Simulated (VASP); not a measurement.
# CuI (Pc) in VASP: single point with PBE

Aim: the single point of CuI with PBE.

Program: VASP 6.6.1. These are calculated values, not measurements. Logs are shortened: lines on timing, memory, paths and dates and some standing lists are left out, and cuts for length are marked.

## Step 1: The cell of the first run

The typed cell holds 8 atoms: a = 4.300 Å, b = 8.598 Å, c = 7.445 Å, α = 90.00°, β = 125.28°, γ = 90.00°.

## Step 2: Single point, PBE

Contents of INCAR:

```
SYSTEM = CuI
PREC = Accurate
ENCUT = 520
EDIFF = 1E-7
ISMEAR = -1
SIGMA = 0.02
LREAL = .False.
LASPH = .True.
NELM = 60
ALGO = Normal
ISIF = 2
LWAVE = .False.
LCHARG = .False.
GGA = PE
NBANDS = 46
```

Contents of KPOINTS:

```
regular mesh
0
Gamma
  6 4 4
  0 0 0
```

Contents of POSCAR:

```
CuI
1.0
    4.2997282503      0.0000000000     -0.0017735266
    0.0000000000      8.5980346287      0.0000000000
   -4.2976493465      0.0000000000      6.0797530849
Cu I
4 4
Direct
    0.7315553345      0.6250402771      0.2681699374
    0.7315553345      0.3749597229      0.7681699374
    0.7320303260      0.1249790841      0.2682899184
    0.7320303260      0.8750209159      0.7682899184
    0.9816002089      0.6249824948      0.0181900750
    0.9816002089      0.3750175052      0.5181900750
    0.9819161206      0.1250057670      0.0182510692
    0.9819161206      0.8749942330      0.5182510692
```

Potentials or basis: VASP PAW PBE potentials, release 64 (Cu, I).

Run with:

```sh
$ cat potpaw_PBE.64/Cu/POTCAR potpaw_PBE.64/I/POTCAR > POTCAR
$ mpirun -np 1 vasp_std > vasp.out
```

OUTCAR:

```text
SYSTEM = CuI
   PREC = Accurate
   ENCUT = 520
   EDIFF = 1E-7
   ISMEAR = -1
   LREAL = .False.
   LASPH = .True.
   NELM = 60
   ISIF = 2
   GGA = PE

 ion  position               nearest neighbor table
   1  0.732  0.625  0.268-   8 2.63   5 2.63   6 2.63   5 2.63
   2  0.732  0.375  0.768-   7 2.63   6 2.63   5 2.63   6 2.63
   3  0.732  0.125  0.268-   8 2.63   6 2.63   7 2.63   7 2.63
   4  0.732  0.875  0.768-   7 2.63   5 2.63   8 2.63   8 2.63
   5  0.982  0.625  0.018-   4 2.63   1 2.63   2 2.63   1 2.63
   6  0.982  0.375  0.518-   3 2.63   2 2.63   1 2.63   2 2.63
   7  0.982  0.125  0.018-   4 2.63   2 2.63   3 2.63   3 2.63
   8  0.982  0.875  0.518-   3 2.63   1 2.63   4 2.63   4 2.63

  LATTYP: Found a simple monoclinic cell.
 ALAT       =     4.2997286161
 B/A-ratio  =     1.9996691411
 C/A-ratio  =     1.4135729151
 COS(beta)  =    -0.0000704355

  Lattice vectors:

 A1 = (   4.2997282503,   0.0000000000,  -0.0017735266)
 A2 = (   0.0000000000,   8.5980346287,   0.0000000000)
 A3 = (   0.0020789038,   0.0000000000,   6.0779795583)

Analysis of symmetry for initial positions (statically):
=====================================================================
 Subroutine PRICEL returns:
 Original cell was already a primitive cell.

 Routine SETGRP: Setting up the symmetry group for a
 simple monoclinic supercell.

 Subroutine GETGRP returns: Found  2 space group operations
 (whereof  1 operations were pure point group operations)
 out of a pool of  4 trial point group operations.

The static configuration has the point symmetry C_1 .
 The point group associated with its full space group is C_1h.

Analysis of symmetry for dynamics (positions and initial velocities):
=====================================================================
 Subroutine PRICEL returns:
 Original cell was already a primitive cell.

 Routine SETGRP: Setting up the symmetry group for a
 simple monoclinic supercell.

 Subroutine GETGRP returns: Found  2 space group operations
 (whereof  1 operations were pure point group operations)
 out of a pool of  4 trial point group operations.

The dynamic configuration has the point symmetry C_1 .
 The point group associated with its full space group is C_1h.

 Subroutine INISYM returns: Found  2 space group operations
 (whereof  1 operations are pure point group operations),
 and found     1 'primitive' translations

----------------------------------------------------------------------------------------

                                     Primitive cell

  volume of cell :     224.6981

  direct lattice vectors                    reciprocal lattice vectors
     4.299728250  0.000000000 -0.001773527     0.232640668  0.000000000  0.164448786
     0.000000000  8.598034629  0.000000000     0.000000000  0.116305649  0.000000000
    -4.297649347  0.000000000  6.079753085     0.000067864  0.000000000  0.164528335

  length of vectors
     4.299728616  8.598034629  7.445346700     0.284894865  0.116305649  0.164528349

  position of ions in fractional coordinates (direct lattice)
     0.731555335  0.625040277  0.268169937
     0.731555335  0.374959723  0.768169937
     0.732030326  0.124979084  0.268289918
     0.732030326  0.875020916  0.768289918
     0.981600209  0.624982495  0.018190075
     0.981600209  0.375017505  0.518190075
     0.981916121  0.125005767  0.018251069
     0.981916121  0.874994233  0.518251069

  ion indices of the primitive-cell ions
   primitive index   ion index
                 1           1
                 2           2
                 3           3
                 4           4
                 5           5
                 6           6
                 7           7
                 8           8

----------------------------------------------------------------------------------------

 KPOINTS: regular mesh

Automatic generation of k-mesh.
 Grid dimensions read from file:
 generate k-points for:    6    4    4

 Generating k-lattice:

  Cartesian coordinates                     Fractional coordinates (reciprocal lattice)
     0.038773445  0.000000000  0.027408131     0.166666667  0.000000000  0.000000000
     0.000000000  0.029076412  0.000000000     0.000000000  0.250000000  0.000000000
     0.000016966  0.000000000  0.041132084     0.000000000  0.000000000  0.250000000

  Length of vectors
     0.047482477  0.029076412  0.041132087

  Shift w.r.t. Gamma in fractional coordinates (k-lattice)
     0.000000000  0.000000000  0.000000000

 Subroutine IBZKPT returns following result:
 ===========================================

 Found     42 irreducible k-points:

 Following reciprocal coordinates:
            Coordinates               Weight
  0.000000  0.000000  0.000000      1.000000
  0.166667  0.000000 -0.000000      2.000000
  0.333333  0.000000  0.000000      2.000000
  0.500000  0.000000 -0.000000      1.000000
  0.000000  0.250000  0.000000      2.000000
  0.166667  0.250000 -0.000000      4.000000
[... 16 lines left out ...]
 -0.333333  0.250000  0.250000      4.000000
 -0.166667  0.250000  0.250000      4.000000
 [... further k-points ...]
   k-points           NKPTS =     42   k-points in BZ     NKDIM =     42   number of bands    NBANDS=     46
   number of dos      NEDOS =    301   number of ions     NIONS =      8
   total plane-waves  NPLWV = 114688
   dimension x,y,z NGX =    32 NGY =   64 NGZ =   56
   dimension x,y,z NGXF=    64 NGYF=  128 NGZF=  112
   ions per type =               4   4
   NGX,Y,Z   is equivalent  to a cutoff of  12.37, 12.37, 12.50 a.u.
   NGXF,Y,Z  is equivalent  to a cutoff of  24.75, 24.75, 25.01 a.u.
 SYSTEM =  CuI
   PREC   = accura    normal or accurate (medium, high low for compatibility)
   ISTART =      0    job   : 0-new  1-cont  2-samecut
   ICHARG =      2    charge: 1-file 2-atom 10-const
   ISPIN  =      1    spin polarized calculation?
   LNONCOLLINEAR =      F non collinear calculations
   LSORBIT =      F    spin-orbit coupling
   LASPH  =      T    aspherical Exc in radial PAW
   ENCUT  =  520.0 eV  38.22 Ry    6.18 a.u.   7.99 15.99 13.84*2*pi/ulx,y,z
   NELM   =     60;   NELMIN=  2; NELMDL= -5     # of ELM steps
   EDIFF  = 0.1E-06   stopping-criterion for ELM
   LREAL  =      F    real-space projection
   EDIFFG = 0.1E-05   stopping-criterion for IOM
   NSW    =      0    number of steps for IOM
   IBRION =     -1    ionic relax: 0-MD 1-quasi-New 2-CG
   NFREE  =      0    steps in history (QN), initial steepest desc. (CG)
   ISIF   =      2    stress and relaxation
   ISYM   =      2    0-nonsym 1-usesym 2-fastsym
   POTIM  = 0.5000    time-step for ionic-motion
   TEBEG  =    0.0;   TEEND  =   0.0 temperature during run
   PSTRESS=    0.0 pullay stress
   NELECT =      72.0000    total number of electrons
   NUPDOWN=      -1.0000    fix difference up-down
   EMIN   =  10.00;   EMAX   =-10.00  energy-range for DOS
   EFERMI =   0.00;   METHOD = LEGACY
   ISMEAR =    -1;   SIGMA  =   0.02  broadening in eV -4-tet -1-fermi 0-gaus
   EFERMI_NEDOS =   21; number of points for ismear=-14 and -15
   IALGO  =     38    algorithm
   IMIX   =      4    mixing-type and parameters
     AMIX     =   0.40;   BMIX     =  1.00
     AMIX_MAG =   1.60;   BMIX_MAG =  1.00
  volume/ion in A,a.u.               =      28.09       189.54
  Fermi-wavevector in a.u.,A,eV,Ry     =   1.120261  2.116986 17.075099  1.254984
  Thomas-Fermi vector in A             =   2.256906
   LORBIT       =      0    0 simple, 1 ext, 2 COOP (PROOUT), +10 PAW based schemes
   GGA     = PE    functional components
   LHFCALC =     F    Hartree Fock is set to
   AEXX    =    0.0000 exact exchange contribution
   IVDW    =     0    specifies the selected vdW correction
   LEPSILON=     F    determine dielectric tensor
   LRPA    =     F    only Hartree local field effects (RPA)
 non-spin polarized calculation
  energy-cutoff  :      520.00
  volume of cell :      224.70
 maximum number of plane-waves:      6108
   NGX = 15   NGY = 31   NGZ = 27

 number of electron      72.0000041 magnetization

 Free energy of the ion-electron system (eV)
  ---------------------------------------------------
  ext. energy  EPLUGINS =         0.00000000
  ---------------------------------------------------
  free energy    TOTEN  =       -22.24937889 eV

  energy without entropy =      -22.24937889  energy(sigma->0) =      -22.24937889

 E-fermi :   4.7901     XC(G=0):  -8.8991

 val. band max:        4.3433970682   @ k =   0.0000   0.0000   0.0000
 cond. band min:       5.4651537343   @ k =   0.0000   0.0000   0.0000
 fundamental gap:      1.1217566662
 Fermi energy:         4.7900967228

 k-point     1 :       0.0000    0.0000    0.0000
  band No.  band energies     occupation
      1      -9.6246      2.00000
      2      -9.0943      2.00000
      3      -9.0943      2.00000
      4      -8.9015      2.00000
      5      -1.1739      2.00000
      6      -0.6644      2.00000
[... 38 lines left out ...]
     45       9.5820      0.00000
     46       9.5821      0.00000

 k-point     2 :       0.1667    0.0000   -0.0000
  band No.  band energies     occupation
      1      -9.5020      2.00000
      2      -9.0462      2.00000
      3      -9.0462      2.00000
      4      -8.9506      2.00000
      5      -0.9657      2.00000
      6      -0.8412      2.00000
[... 38 lines left out ...]
     45       9.5646      0.00000
     46       9.5654      0.00000

 k-point     3 :       0.3333    0.0000    0.0000
  band No.  band energies     occupation
      1      -9.2334      2.00000
      2      -9.0421      2.00000
      3      -8.9482      2.00000
      4      -8.9482      2.00000
      5      -0.9974      2.00000
      6      -0.8641      2.00000
[... 38 lines left out ...]
     45       9.8206      0.00000
     46      10.5239      0.00000

 k-point     4 :       0.5000    0.0000   -0.0000
  band No.  band energies     occupation
      1      -9.0849      2.00000
      2      -9.0848      2.00000
      3      -8.8984      2.00000
      4      -8.8984      2.00000
      5      -1.1886      2.00000
      6      -1.1884      2.00000
[... 920 lines left out ...]
     45      10.3922      0.00000
     46      10.3924      0.00000

 k-point    23 :      -0.3333    0.2500    0.2500
  band No.  band energies     occupation
      1      -9.2841      2.00000
      2      -9.0559      2.00000
      3      -8.9395      2.00000
      4      -8.9048      2.00000
      5      -0.9360      2.00000
      6      -0.8421      2.00000
[... 38 lines left out ...]
     45      10.0999      0.00000
     46      10.3472      0.00000

 k-point    24 :      -0.1667    0.2500    0.2500
  band No.  band energies     occupation
      1      -9.4858      2.00000
      2      -9.2000      2.00000
      3      -8.9487      2.00000
      4      -8.9111      2.00000
      5      -0.9373      2.00000
      6      -0.7679      2.00000
[... 38 lines left out ...]
     45       9.9226      0.00000
     46       9.9768      0.00000

 [... further k-points ...]
[... 5 lines left out ...]
  --------------------------------------------------------------------------------------
  -------------------------------------------------------------------------------------
  Total        0.0403663      0.0360394      0.0433046      0.0000000      0.0000000      0.0009655
  in kB        0.2878262      0.2569734      0.3087772      0.0000000      0.0000000      0.0068843
  external PRESSURE =       0.2845256 kB  Pullay stress =       0.0000000 kB

 VOLUME and BASIS-vectors are now :
 -----------------------------------------------------------------------------
  energy-cutoff  :      520.00
  volume of cell :      224.70
      direct lattice vectors                 reciprocal lattice vectors
     4.299728250  0.000000000 -0.001773527     0.232640668  0.000000000  0.164448786
     0.000000000  8.598034629  0.000000000     0.000000000  0.116305649  0.000000000
    -4.297649347  0.000000000  6.079753085     0.000067864  0.000000000  0.164528335

 POSITION                                       TOTAL-FORCE (eV/Angst)
 -----------------------------------------------------------------------------------
      1.99299      5.37412      1.62911         0.000451     -0.000384      0.000697
     -0.15584      3.22392      4.66899         0.000451      0.000384      0.000697
      1.99452      1.07457      1.62984        -0.000472      0.000261     -0.000189
     -0.15431      7.52346      4.66971        -0.000472     -0.000261     -0.000189
      4.14244      5.37362      0.10885         0.000225      0.000053     -0.000215
      1.99361      3.22441      3.14873         0.000225     -0.000053     -0.000215
      4.14354      1.07480      0.10922        -0.000205      0.000034     -0.000294
      1.99471      7.52323      3.14910        -0.000205     -0.000034     -0.000294
 -----------------------------------------------------------------------------------
    total drift:                                0.001397     -0.000000      0.001631

  FREE ENERGIE OF THE ION-ELECTRON SYSTEM (eV)
  ---------------------------------------------------
  free  energy   TOTEN  =       -22.2493788853 eV

  energy  without entropy=      -22.2493788853  energy(sigma->0) =      -22.24937889
```

It took 9.2 min on 1 thread of Intel Xeon Platinum 8259CL at 2.50GHz (Skylake/Cascade Lake), shared host; peak memory 0.53 GiB.

Results:

```
Free energy            : -22.2494 eV
Pressure               : 0.0 GPa
Band gap on the k mesh : 1.12 eV
```

Levels at points of the mesh, in eV from the valence-band top:
```tsv
k point	band 34	band 35	band 36	band 37	band 38	band 39
(0.00, 0.00, 0.00)	0.00	0.00	0.00	1.12	2.73	2.91
(0.50, 0.00, 0.00)	-0.70	-0.69	-0.69	2.15	2.15	4.47
(0.00, 0.50, 0.00)	-0.59	-0.17	-0.16	2.46	2.46	3.10
(0.50, 0.50, 0.00)	-0.98	-0.98	-0.98	3.47	3.47	3.47
(0.00, 0.00, 0.50)	-0.70	-0.70	-0.70	2.15	2.15	3.20
(0.50, 0.00, 0.50)	-1.35	-0.67	-0.67	2.73	2.73	2.91
(0.00, 0.50, 0.50)	-0.73	-0.73	-0.73	2.81	2.81	2.81
(0.50, 0.50, 0.50)	-1.15	-1.14	-1.14	3.52	3.52	3.52
```

Caveat: spin-orbit coupling is left out, which moves the levels of the heavy elements.
